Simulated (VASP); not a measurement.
Set up this calculation in VASP 6.6.1, as the native input.

```yaml
Task: single point
Functional: PBEsol
Potentials_or_basis: VASP PAW PBE potentials, release 64 (Ir)
Cutoff: 520 eV
k_mesh: 15 × 15 × 1
Occupations: gaussian, width 0.1 eV
Spin: no spin polarisation
Dipole_correction: yes
Further_INCAR_settings: ALGO = Fast; EDIFF = 1e-06; NBANDS = 30
```

The structure of Ir lies in POSCAR:

```
Ir
1.0
    2.7083818992      0.0000000000      0.0000000000
   -1.3541909496      2.3455275278      0.0000000000
    0.0000000000      0.0000000000     11.8455382420
Ir
5
Direct
    0.6666666667      0.3333333333      0.1266299571
    0.3333333333      0.6666666667      0.3133149786
    0.0000000000      0.0000000000      0.5000000000
    0.6666666667      0.3333333333      0.6866850214
    0.3333333333      0.6666666667      0.8733700429
```

These files were run (other wordings do the same):

INCAR

```
SYSTEM = Ir
PREC = Accurate ; ENCUT = 520
EDIFF = 1E-6 ; ISMEAR = 0
SIGMA = 0.1 ; LREAL = .False.
LASPH = .True. ; NELM = 100
ALGO = Fast ; ISIF = 2
LWAVE = .False. ; LCHARG = .True.
LDIPOL = .True. ; IDIPOL = 3
DIPOL = 0.5 0.5 0.500 ; GGA = PS
LELF = .True. ; LVHAR = .True.
LVACPOTAV = .True. ; NBANDS = 30
```

KPOINTS

```
regular mesh
0
Gamma
  15 15 1
  0 0 0
```

Potentials or basis: VASP PAW PBE potentials, release 64 (Ir).

Launch:

```bash
$ cat potpaw_PBE.64/Ir/POTCAR > POTCAR
$ mpirun -np 1 vasp_std > vasp.out
```

Results of the run:

* Largest force: 0.814 eV/Å
* Band gap on the k mesh: zero (an odd number of electrons rules out a gap without spin polarisation)

Caveat: the k points lie up to 0.53 Å⁻¹ apart, too coarse for converged energies and pressures of a metal; the PAW data sets were made with another functional, which shifts forces and pressure a little; spin-orbit coupling is left out, which moves the levels of the heavy elements.

Wall time 76 s on 1 thread of Intel(R) Xeon(R) Platinum 8259CL CPU @ 2.50GHz (Skylake/Cascade Lake), on a shared host, peak memory 0.2 GiB.
